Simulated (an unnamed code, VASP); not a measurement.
# AlAs in VASP and in the unnamed code

```
Al As
1.0
     0.00000    2.81438    2.81438
     2.81438    0.00000    2.81438
     2.81438    2.81438    0.00000
Al As
1 1
Direct
  0.00000 0.00000 0.00000
  0.25000 0.25000 0.25000
```

Alike in both runs: functional LDA; k mesh 8 × 8 × 8; occupations gaussian, width 0.02 eV; no spin polarisation.

The unnamed code relaxed the structure, and its values are those at the end. VASP's run is a single point on that final structure, the one shown.

|  | VASP | unnamed code |
| --- | --- | --- |
| version | VASP 6.6.1 | unnamed code |
| potentials or method | VASP PAW LDA potentials, release 64 (Al, As), cutoff 500 eV | scalar-relativistic, plane waves, PAW |
| valence electrons in the cell | 8 | 18 |

```tsv
	VASP	unnamed code	unnamed code less VASP
gap on the k mesh at the Fermi level (eV)	1.31	1.32	+0.014
least direct gap on the mesh (eV)	2.02	1.98	-0.034
pressure (GPa)	0.4	0.0	-0.36
```

LDA's correlation is that of Perdew and Zunger in VASP and of Perdew and Wang (1992) in the unnamed code. VASP's potentials hold 8 valence electrons a cell and the unnamed code's 18, so a difference there can come from the potentials and not from the codes.

Time and hardware:

- unnamed code: 2.3 s of wall time on 4 threads of an Intel Xeon Platinum 8488C (Sapphire Rapids), started by `dft run input.yaml --threads 4 --pin off --max-ram 11264MiB --backend cpu --events-out ev --progress --plain --runs-dir out`.

Each run was timed once on a host shared with other jobs, which can slow it. The unnamed code's time covers its whole relaxation, of 4 steps. The unnamed code was a development build.
